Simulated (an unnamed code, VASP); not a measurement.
**Two plane-wave programs on Ba2CuSO2**

```xyz
6
Lattice="4.0477 0.0000 0.0000 0.0000 4.0477 0.0000 0.0000 0.0000 7.4975" Properties=species:S:1:pos:R:3 pbc="T T T"
Ba    2.0239    2.0239    5.6790
Ba    2.0239    2.0239    1.8184
Cu    0.0000    0.0000    3.7487
S     0.0000    0.0000    0.0000
O     0.0000    2.0239    3.7487
O     2.0239    0.0000    3.7487
```

Alike in both runs: task single point; functional PBEsol; dispersion D3(BJ); k mesh 6 × 6 × 3; occupations fermi-dirac, width 0.1 eV; no spin polarisation.

```csv
,VASP,unnamed code
version,VASP 6.6.1,unnamed code
potentials or method,"VASP PAW PBE potentials, release 64 (Ba_sv, Cu_sv_GW, S, O), cutoff 820 eV","plane waves, PAW"
valence electrons in the cell,57,57
```

The unnamed code gave:

* pressure (GPa): -8.8
* traceless stress, the component that is largest in VASP (GPa): 0.52

Q: Estimate VASP's values.

A: Pressure (GPa): -7.9; traceless stress, the component that is largest in VASP (GPa): 0.75.

VASP's potentials were made for PBE, not for PBEsol.

Spin-orbit coupling is off throughout.
